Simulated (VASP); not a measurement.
Write the native input for VASP 6.6.1 that does the following.

| Quantity | Value |
| --- | --- |
| Task | single point |
| Functional | PBE0 |
| Potentials or basis | VASP PAW PBE potentials, release 64 (Ge_d, K_sv, S) |
| Cutoff | 410 eV |
| k mesh | 2 × 2 × 2 |
| Occupations | fermi-dirac, width 0.1 eV |
| Spin | no spin polarisation |
| Dipole correction | no |
| Grid for exact exchange (PRECFOCK) | Normal |
| Further INCAR settings | ALGO = Normal; EDIFF = 1e-06; NBANDS = 28 |
| Share of exact exchange | 0.25 |

Crystal: KGeS3.

```
Ge K S
1.0
     5.13001    0.00000    0.00000
     0.00000    5.13001    0.00000
     0.00000    0.00000    5.13001
Ge K S
1 1 3
Direct
  0.00000 0.00000 0.00000
  0.50000 0.50000 0.50000
  0.50000 0.00000 0.00000
  0.00000 0.50000 0.00000
  0.00000 0.00000 0.50000
```

One way to write it, as run:

POSCAR

```
KGeS3
1.0
    5.1300140000      0.0000000000      0.0000000000
    0.0000000000      5.1300140000      0.0000000000
    0.0000000000      0.0000000000      5.1300140000
Ge K S
1 1 3
Direct
    0.0000000000      0.0000000000      0.0000000000
    0.5000000000      0.5000000000      0.5000000000
    0.5000000000      0.0000000000      0.0000000000
    0.0000000000      0.5000000000      0.0000000000
    0.0000000000      0.0000000000      0.5000000000
```

INCAR.step1

```
SYSTEM = KGeS3
PREC = Accurate ; ENCUT = 410
EDIFF = 1E-5 ; ISMEAR = -1
SIGMA = 0.1 ; LREAL = .False.
LASPH = .True. ; NELM = 120
ALGO = Normal ; ISIF = 2
LWAVE = .True. ; GGA = PE
NBANDS = 28 ; GGA_COMPAT = .False.
```

INCAR.step2

```
SYSTEM = KGeS3
PREC = Accurate ; ENCUT = 410
EDIFF = 1E-6 ; ISMEAR = -1
SIGMA = 0.1 ; LREAL = .False.
LASPH = .True. ; NELM = 120
ALGO = Normal ; ISIF = 2
LWAVE = .False. ; LCHARG = .True.
GGA = PE ; LHFCALC = .True.
AEXX = 0.25 ; PRECFOCK = Normal
LELF = .True. ; LVHAR = .True.
ISTART = 1 ; NBANDS = 28
GGA_COMPAT = .False.
```

KPOINTS

```
regular mesh
0
Gamma
  2 2 2
  0 0 0
```

Potentials or basis: VASP PAW PBE potentials, release 64 (Ge_d, K_sv, S).

Launch:

```sh
$ cat potpaw_PBE.64/Ge_d/POTCAR potpaw_PBE.64/K_sv/POTCAR potpaw_PBE.64/S/POTCAR > POTCAR
$ cp INCAR.step1 INCAR
$ mpirun -np 1 vasp_std > vasp.out
$ cp INCAR.step2 INCAR
$ mpirun -np 1 vasp_std > vasp.out
```

Results of the run:

```yaml
Pressure: -8.4 GPa
Band_gap_on_the_k_mesh: zero (an odd number of electrons rules out a gap without spin polarisation)
```

Caveat: the k points lie up to 0.61 Å⁻¹ apart, too coarse for converged energies and pressures of a metal; the PAW data sets were made with another functional, which shifts forces and pressure a little; an odd number of electrons without spin polarisation forces a metal; a magnetic or distorted state may lie lower.

Run time: 4.5 min on 1 thread of Intel(R) Xeon(R) Platinum 8375C CPU @ 2.90GHz (Ice Lake), with other jobs on the host, peak memory 0.22 GiB.
